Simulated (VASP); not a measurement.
# RaS (Pm-3m) in VASP: notebook

The runs below take RaS through single point, with PBEsol.

Program: VASP 6.6.1. These are calculated values, not measurements. Logs are shortened: lines on timing, memory, paths and dates and some standing lists are left out, and cuts for length are marked.

### 1 The cell of the first run

It takes space group Pm-3m (No. 221, cubic). The conventional cell has a = 3.870 Å, b = 3.870 Å, c = 3.870 Å, α = 90.00°, β = 90.00°, γ = 90.00°. Within 4.4 Å of Ra (site symmetry m-3m) lie 8 S at 3.35 Å and 6 Ra at 3.87 Å. Within 4.4 Å of S (site symmetry m-3m) lie 8 Ra at 3.35 Å and 6 S at 3.87 Å.

### 2 Single point, PBEsol

INCAR

```
SYSTEM = RaS
ALGO     = Normal         ! electronic algorithm
EDIFF    = 1E-7           ! SCF threshold, eV
ENCUT    = 520            ! plane-wave cutoff, eV
GGA      = PS             ! functional
ISIF     = 2              ! what is computed and relaxed
ISMEAR   = 0              ! smearing method
LASPH    = .TRUE.         ! aspherical terms in the spheres
LCHARG   = .FALSE.        ! write CHGCAR
LREAL    = .FALSE.        ! projectors in reciprocal space
LWAVE    = .FALSE.        ! write WAVECAR
NBANDS   = 15             ! bands
NELM     = 100            ! most SCF steps
PREC     = Accurate       ! precision mode
SIGMA    = 0.05           ! smearing width, eV
```

KPOINTS

```
k-points
0
G
  8 8 8
  0 0 0
```

POSCAR

```
RaS
1.0
    3.8703408495      0.0000000000      0.0000000000
    0.0000000000      3.8703408495      0.0000000000
    0.0000000000      0.0000000000      3.8703408495
Ra S
1 1
Direct
    0.0000000000      0.0000000000      0.0000000000
    0.5000000000      0.5000000000      0.5000000000
```

Potentials or basis: VASP PAW PBE potentials, release 64 (Ra_sv, S).

The run is started by

```
> cat potpaw_PBE.64/Ra_sv/POTCAR potpaw_PBE.64/S/POTCAR > POTCAR
> mpirun -np 1 vasp_std > vasp.out
```

OUTCAR:

```text
SYSTEM = RaS
   EDIFF = 1E-7
   ENCUT = 520
   GGA = PS
   ISIF = 2
   ISMEAR = 0
   LASPH = .TRUE.
   LREAL = .FALSE.
   NELM = 100
   PREC = Accurate

 ion  position               nearest neighbor table
   1  0.000  0.000  0.000-
   2  0.500  0.500  0.500-

  LATTYP: Found a simple cubic cell.
 ALAT       =     3.8703408495

  Lattice vectors:

 A1 = (   3.8703408495,   0.0000000000,   0.0000000000)
 A2 = (   0.0000000000,   3.8703408495,   0.0000000000)
 A3 = (   0.0000000000,   0.0000000000,   3.8703408495)

Analysis of symmetry for initial positions (statically):
=====================================================================
 Subroutine PRICEL returns:
 Original cell was already a primitive cell.

 Routine SETGRP: Setting up the symmetry group for a
 simple cubic supercell.

 Subroutine GETGRP returns: Found 48 space group operations
 (whereof 48 operations were pure point group operations)
 out of a pool of 48 trial point group operations.

The static configuration has the point symmetry O_h .

Analysis of symmetry for dynamics (positions and initial velocities):
=====================================================================
 Subroutine PRICEL returns:
 Original cell was already a primitive cell.

 Routine SETGRP: Setting up the symmetry group for a
 simple cubic supercell.

 Subroutine GETGRP returns: Found 48 space group operations
 (whereof 48 operations were pure point group operations)
 out of a pool of 48 trial point group operations.

The dynamic configuration has the point symmetry O_h .

 Subroutine INISYM returns: Found 48 space group operations
 (whereof 48 operations are pure point group operations),
 and found     1 'primitive' translations

----------------------------------------------------------------------------------------

                                     Primitive cell

  volume of cell :      57.9759

  direct lattice vectors                    reciprocal lattice vectors
     3.870340849  0.000000000  0.000000000     0.258375176  0.000000000  0.000000000
     0.000000000  3.870340849  0.000000000     0.000000000  0.258375176  0.000000000
     0.000000000  0.000000000  3.870340849     0.000000000  0.000000000  0.258375176

  length of vectors
     3.870340849  3.870340849  3.870340849     0.258375176  0.258375176  0.258375176

  position of ions in fractional coordinates (direct lattice)
     0.000000000  0.000000000  0.000000000
     0.500000000  0.500000000  0.500000000

  ion indices of the primitive-cell ions
   primitive index   ion index
                 1           1
                 2           2

----------------------------------------------------------------------------------------

 KPOINTS: k-points

Automatic generation of k-mesh.
 Grid dimensions read from file:
 generate k-points for:    8    8    8

 Generating k-lattice:

  Cartesian coordinates                     Fractional coordinates (reciprocal lattice)
     0.032296897  0.000000000  0.000000000     0.125000000  0.000000000  0.000000000
     0.000000000  0.032296897  0.000000000     0.000000000  0.125000000  0.000000000
     0.000000000  0.000000000  0.032296897     0.000000000  0.000000000  0.125000000

  Length of vectors
     0.032296897  0.032296897  0.032296897

  Shift w.r.t. Gamma in fractional coordinates (k-lattice)
     0.000000000  0.000000000  0.000000000

 Subroutine IBZKPT returns following result:
 ===========================================

 Found     35 irreducible k-points:

 Following reciprocal coordinates:
            Coordinates               Weight
  0.000000  0.000000  0.000000      1.000000
  0.125000  0.000000  0.000000      6.000000
  0.250000  0.000000  0.000000      6.000000
  0.375000  0.000000  0.000000      6.000000
  0.500000  0.000000  0.000000      3.000000
  0.125000  0.125000  0.000000     12.000000
[... 16 lines left out ...]
  0.375000  0.375000  0.125000     24.000000
  0.500000  0.375000  0.125000     24.000000
 [... further k-points ...]
   k-points           NKPTS =     35   k-points in BZ     NKDIM =     35   number of bands    NBANDS=     15
   number of dos      NEDOS =    301   number of ions     NIONS =      2
   total plane-waves  NPLWV =  27000
   dimension x,y,z NGX =    30 NGY =   30 NGZ =   30
   dimension x,y,z NGXF=    60 NGYF=   60 NGZF=   60
   ions per type =               1   1
   NGX,Y,Z   is equivalent  to a cutoff of  12.89, 12.89, 12.89 a.u.
   NGXF,Y,Z  is equivalent  to a cutoff of  25.77, 25.77, 25.77 a.u.
 SYSTEM =  RaS
   PREC   = accura    normal or accurate (medium, high low for compatibility)
   ISTART =      0    job   : 0-new  1-cont  2-samecut
   ICHARG =      2    charge: 1-file 2-atom 10-const
   ISPIN  =      1    spin polarized calculation?
   LNONCOLLINEAR =      F non collinear calculations
   LSORBIT =      F    spin-orbit coupling
   LASPH  =      T    aspherical Exc in radial PAW
   ENCUT  =  520.0 eV  38.22 Ry    6.18 a.u.   7.20  7.20  7.20*2*pi/ulx,y,z
   NELM   =    100;   NELMIN=  2; NELMDL= -5     # of ELM steps
   EDIFF  = 0.1E-06   stopping-criterion for ELM
   LREAL  =      F    real-space projection
   EDIFFG = 0.1E-05   stopping-criterion for IOM
   NSW    =      0    number of steps for IOM
   IBRION =     -1    ionic relax: 0-MD 1-quasi-New 2-CG
   NFREE  =      0    steps in history (QN), initial steepest desc. (CG)
   ISIF   =      2    stress and relaxation
   ISYM   =      2    0-nonsym 1-usesym 2-fastsym
   POTIM  = 0.5000    time-step for ionic-motion
   TEBEG  =    0.0;   TEEND  =   0.0 temperature during run
   PSTRESS=    0.0 pullay stress
   NELECT =      16.0000    total number of electrons
   NUPDOWN=      -1.0000    fix difference up-down
   EMIN   =  10.00;   EMAX   =-10.00  energy-range for DOS
[... 5 lines left out ...]
     AMIX     =   0.40;   BMIX     =  1.00
     AMIX_MAG =   1.60;   BMIX_MAG =  1.00
  volume/ion in A,a.u.               =      28.99       195.62
  Fermi-wavevector in a.u.,A,eV,Ry     =   1.065857  2.014178 15.456914  1.136051
  Thomas-Fermi vector in A             =   2.201422
   LORBIT       =      0    0 simple, 1 ext, 2 COOP (PROOUT), +10 PAW based schemes
   GGA     = PS    functional components
   LHFCALC =     F    Hartree Fock is set to
   AEXX    =    0.0000 exact exchange contribution
   IVDW    =     0    specifies the selected vdW correction
   LEPSILON=     F    determine dielectric tensor
   LRPA    =     F    only Hartree local field effects (RPA)
 non-spin polarized calculation
 Gauss-broadening in eV      SIGMA  =   0.05
  energy-cutoff  :      520.00
  volume of cell :       57.98
 maximum number of plane-waves:      1596
 NGX is ok and might be reduce to    30
   NGX = 15   NGY = 15   NGZ = 15

 number of electron      15.9999997 magnetization

 Free energy of the ion-electron system (eV)
  ---------------------------------------------------
  ext. energy  EPLUGINS =         0.00000000
  ---------------------------------------------------
  free energy    TOTEN  =        -9.64378848 eV

  energy without entropy =       -9.64378848  energy(sigma->0) =       -9.64378848

 E-fermi :   4.3723     XC(G=0):  -9.9228

 val. band max:        4.1701946132   @ k =   0.0000   0.0000   0.0000
 cond. band min:       5.8558353284   @ k =   0.0000   0.0000   0.0000
 fundamental gap:      1.6856407152
 Fermi energy:         4.3723251684

 k-point     1 :       0.0000    0.0000    0.0000
  band No.  band energies     occupation
      1     -24.5804      2.00000
      2      -6.8197      2.00000
      3      -5.8654      2.00000
      4      -5.8654      2.00000
      5      -5.8654      2.00000
      6       4.1702      2.00000
      7       4.1702      2.00000
      8       4.1702      2.00000
      9       5.8558      0.00000
     10       5.8558      0.00000
     11       7.3658      0.00000
     12      11.9645      0.00000
     13      11.9645      0.00000
     14      11.9645      0.00000
     15      13.0628      0.00000

 k-point     2 :       0.1250    0.0000    0.0000
  band No.  band energies     occupation
      1     -24.5685      2.00000
      2      -7.1381      2.00000
      3      -5.8369      2.00000
      4      -5.8369      2.00000
      5      -5.6379      2.00000
      6       3.4606      2.00000
      7       4.0750      2.00000
      8       4.0750      2.00000
      9       5.9730      0.00000
     10       6.4675      0.00000
     11       8.0955      0.00000
     12      11.6295      0.00000
     13      11.6295      0.00000
     14      12.0538      0.00000
     15      12.2849      0.00000

 k-point     3 :       0.2500    0.0000    0.0000
  band No.  band energies     occupation
      1     -24.5395      2.00000
      2      -7.6838      2.00000
      3      -5.7665      2.00000
      4      -5.7665      2.00000
      5      -5.2751      2.00000
      6       2.3402      2.00000
      7       3.8408      2.00000
      8       3.8408      2.00000
      9       6.3086      0.00000
     10       7.9362      0.00000
     11       9.4645      0.00000
     12      10.9956      0.00000
     13      11.4255      0.00000
     14      11.4255      0.00000
     15      12.3158      0.00000
[... 343 lines left out ...]
 k-point    23 :       0.3750    0.3750    0.1250
  band No.  band energies     occupation
      1     -24.4327      2.00000
      2      -7.4041      2.00000
      3      -6.8746      2.00000
      4      -5.8226      2.00000
      5      -5.6756      2.00000
      6       2.4912      2.00000
      7       2.9732      2.00000
      8       3.5903      2.00000
      9       7.4577      0.00000
     10       8.7306      0.00000
     11       9.6389      0.00000
     12      10.0950      0.00000
     13      11.5022      0.00000
     14      11.9782      0.00000
     15      13.3691      0.00000

 k-point    24 :       0.5000    0.3750    0.1250
  band No.  band energies     occupation
      1     -24.4212      2.00000
      2      -7.3565      2.00000
      3      -6.8552      2.00000
      4      -5.9730      2.00000
      5      -5.7506      2.00000
      6       2.6874      2.00000
      7       2.7649      2.00000
      8       3.6504      2.00000
      9       7.2361      0.00000
     10       8.5790      0.00000
     11       9.6351      0.00000
     12       9.9709      0.00000
     13      11.7819      0.00000
     14      12.7308      0.00000
     15      13.3815      0.00000

 [... further k-points ...]

------------------------ aborting loop because EDIFF is reached ----------------------------------------

  FORCE on cell =-STRESS in cart. coord.  units (eV):
  Direction    XX          YY          ZZ          XY          YZ          ZX
  --------------------------------------------------------------------------------------
  -------------------------------------------------------------------------------------
  Total        0.0119812      0.0119812      0.0119812      0.0000000      0.0000000     -0.0000000
  in kB        0.3311025      0.3311025      0.3311025      0.0000000      0.0000000     -0.0000000
  external PRESSURE =       0.3311025 kB  Pullay stress =       0.0000000 kB

 VOLUME and BASIS-vectors are now :
 -----------------------------------------------------------------------------
  energy-cutoff  :      520.00
  volume of cell :       57.98
      direct lattice vectors                 reciprocal lattice vectors
     3.870340849  0.000000000  0.000000000     0.258375176  0.000000000  0.000000000
     0.000000000  3.870340849  0.000000000     0.000000000  0.258375176  0.000000000
     0.000000000  0.000000000  3.870340849     0.000000000  0.000000000  0.258375176

 POSITION                                       TOTAL-FORCE (eV/Angst)
 -----------------------------------------------------------------------------------
      0.00000      0.00000      0.00000         0.000000      0.000000      0.000000
      1.93517      1.93517      1.93517         0.000000      0.000000      0.000000
 -----------------------------------------------------------------------------------
    total drift:                                0.000000     -0.000000     -0.000000

  FREE ENERGIE OF THE ION-ELECTRON SYSTEM (eV)
  ---------------------------------------------------
  free  energy   TOTEN  =        -9.6437884768 eV

  energy  without entropy=       -9.6437884768  energy(sigma->0) =       -9.64378848
```

Run time: 18 s. Hardware: 1 thread of AMD EPYC 9R45 (Zen 5), shared host; peak memory 0.17 GiB.

Results:

| Item | Value |
| --- | --- |
| Free energy | -9.6438 eV |
| Pressure | 0.0 GPa |
| Band gap on the k mesh | 1.69 eV |

Levels at points of the mesh, in eV from the valence-band top:
| k point | band 6 | band 7 | band 8 | band 9 | band 10 | band 11 |
| --- | --- | --- | --- | --- | --- | --- |
| (0.00, 0.00, 0.00) | 0.00 | 0.00 | 0.00 | 1.69 | 1.69 | 3.20 |
| (0.50, 0.00, 0.00) | -3.00 | -0.67 | -0.67 | 2.90 | 5.18 | 6.47 |
| (0.50, 0.50, 0.00) | -1.01 | -1.01 | -0.12 | 2.23 | 3.66 | 5.00 |
| (0.50, 0.50, 0.50) | -2.71 | -2.71 | -2.71 | 8.19 | 8.19 | 8.19 |

Caveat: the PAW data sets were made with another functional, which shifts forces and pressure a little; spin-orbit coupling is left out, which moves the levels of the heavy elements. A k mesh can miss the band edges.

### 3 Single point, PBEsol

This run uses another cell than the first one, of 34.24 Å³/atom.

INCAR

```
ALGO = Normal
EDIFF = 1E-7
ENCUT = 520
GGA = PS
ISIF = 2
ISMEAR = 0
LASPH = True
LCHARG = False
LREAL = False
LWAVE = False
NBANDS = 15
NELM = 100
PREC = Accurate
SIGMA = 0.05
```

KPOINTS

```
k-points
0
Gamma
  8 8 8
```

POSCAR

```
RaS
1.0
    4.0910480872      0.0000000000      0.0000000000
    0.0000000000      4.0910480872      0.0000000000
    0.0000000000      0.0000000000      4.0910480872
Ra S
1 1
Direct
    0.0000000000      0.0000000000      0.0000000000
    0.5000000000      0.5000000000      0.5000000000
```

Potentials or basis: VASP PAW PBE potentials, release 64 (Ra_sv, S).

The run is started by

```
> cat potpaw_PBE.64/Ra_sv/POTCAR potpaw_PBE.64/S/POTCAR > POTCAR
> mpirun -np 1 vasp_std > vasp.out
```

Wall time 18 s (1 thread of AMD EPYC 9R45 (Zen 5), shared host); peak memory 0.17 GiB.

Results (log left out):

```yaml
Free_energy: -9.4369 eV
Pressure: -5.5 GPa
Band_gap_on_the_k_mesh: 1.95 eV (least direct gap 1.98 eV)
```

Levels at points of the mesh, in eV from the valence-band top:
```
           k point  band 5  band 6  band 7  band 8  band 9  band 10  band 11  band 12
(0.00, 0.00, 0.00)  -10.47   -0.03   -0.03   -0.03    1.95     1.95     2.18     7.12
(0.50, 0.00, 0.00)   -9.41   -2.51   -0.44   -0.44    2.91     5.45     5.49     6.57
(0.50, 0.50, 0.00)  -10.23   -0.97   -0.97    0.00    2.15     3.39     4.82     4.82
(0.50, 0.50, 0.50)  -10.00   -2.09   -2.09   -2.09    7.04     7.04     7.04     7.22
```

Caveat: the cell stands under tension; the PAW data sets were made with another functional, which shifts forces and pressure a little; spin-orbit coupling is left out, which moves the levels of the heavy elements. A k mesh can miss the band edges.

### 4 Single point, PBEsol (29.57 Å³/atom)

This run uses another cell than the first one, of 29.57 Å³/atom.

INCAR

```
ALGO = Normal
EDIFF = 1E-6
ENCUT = 520
GGA = PS
ISIF = 2
ISMEAR = 0
LASPH = True
LCHARG = True
LELF = True
LREAL = False
LVHAR = True
LWAVE = False
NBANDS = 15
NELM = 100
PREC = Accurate
SIGMA = 0.05
```

KPOINTS is that of step 3.

POSCAR

```
RaS
1.0
    3.8959729928      0.0000000000      0.0000000000
    0.0000000000      3.8959729928      0.0000000000
    0.0000000000      0.0000000000      3.8959729928
Ra S
1 1
Direct
    0.0000000000      0.0000000000      0.0000000000
    0.5000000000      0.5000000000      0.5000000000
```

The run is started by

```
> cat potpaw_PBE.64/Ra_sv/POTCAR potpaw_PBE.64/S/POTCAR > POTCAR
> mpirun -np 1 vasp_std > vasp.out
```

Run time: 18 s. Hardware: 1 thread of AMD EPYC 9R45 (Zen 5), shared host; peak memory 0.17 GiB.

It converged, with:

| Quantity | Value |
| --- | --- |
| Free energy | -9.6409 eV |
| Pressure | -0.9 GPa |
| Band gap on the k mesh | 1.73 eV |

Levels at points of the mesh, in eV from the valence-band top:
| k point | band 6 | band 7 | band 8 | band 9 | band 10 | band 11 |
| --- | --- | --- | --- | --- | --- | --- |
| (0.00, 0.00, 0.00) | 0.00 | 0.00 | 0.00 | 1.73 | 1.73 | 3.07 |
| (0.50, 0.00, 0.00) | -2.93 | -0.63 | -0.63 | 2.91 | 5.23 | 6.36 |
| (0.50, 0.50, 0.00) | -1.01 | -1.01 | -0.09 | 2.23 | 3.63 | 4.99 |
| (0.50, 0.50, 0.50) | -2.63 | -2.63 | -2.63 | 8.05 | 8.05 | 8.05 |

Caveat: the PAW data sets were made with another functional, which shifts forces and pressure a little; spin-orbit coupling is left out, which moves the levels of the heavy elements.

### 5 Overview

| cell | gap on the mesh (eV) | pressure (GPa) |
| --- | --- | --- |
| a = 3.870 Å, 2 atoms | 1.69 | 0.0 |
| a = 4.091 Å, 2 atoms | 1.95 | -5.5 |
| a = 3.896 Å, 2 atoms | 1.73 | -0.9 |

Alike in all rows: task single point; level PBEsol; potentials or basis VASP PAW PBE potentials, release 64 (Ra_sv, S); no spin polarisation; k mesh 8 × 8 × 8; cutoff (eV) 520; smearing gaussian 0.05 eV.

Caveats: the PAW data sets were made with another functional, which shifts forces and pressure a little; spin-orbit coupling is left out, which moves the levels of the heavy elements; the cell stands under tension (at least some runs).

Absolute energies hang on the potentials; compare differences alone.
